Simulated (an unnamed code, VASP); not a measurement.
**Two plane-wave programs on As**

```
As
1.0
     3.68215    0.00000    0.00000
    -1.84107    3.18883    0.00000
     0.00000    0.00000   26.41564
As
2
Direct
  0.33333 0.66667 0.32111
  0.66667 0.33333 0.37196
```

Change from the starting cell: hydrostatic strain +3.0%.

Alike in both runs: task single point; functional PBE; k mesh 12 × 12 × 1; occupations fermi-dirac, width 0.02 eV; no spin polarisation.

```csv
,VASP,unnamed code
version,VASP 6.6.1,unnamed code
potentials or method,"VASP PAW PBE potentials, release 64 (As)","plane waves, PAW"
plane-wave cutoff (eV),520,420
valence electrons in the cell,10,30
```

The unnamed code gave:

- gap on the k mesh at the Fermi level (eV): 1.66
- rms of the force components (eV/Å): 0.193

Q: What did VASP give for the same quantities?

A: gap on the k mesh at the Fermi level (eV): 1.61; rms of the force components (eV/Å): 0.242.

Atom by atom the forces differ by 0.049 eV/Å (rms over components). VASP's potentials hold 10 valence electrons a cell and the unnamed code's 30, so a difference there can come from the potentials and not from the codes.

How long it took:

|  | VASP | unnamed code |
| --- | --- | --- |
| wall time | not given | 2.9 s |
| run on | 1 core | 2 threads |
| processor | Intel Xeon 6975P-C (Granite Rapids) | AMD EPYC 7R13 (Zen 3) |
| launch command | `mpirun -np 1 vasp_std > vasp.out` | `dft run input.yaml --threads 2 --pin off --max-ram 20275MiB --backend cpu --events-out ev --progress --plain --runs-dir out` |

Each run was timed once on a host shared with other jobs, which can slow it. A time includes anything else that the run computed. The unnamed code was a development build.
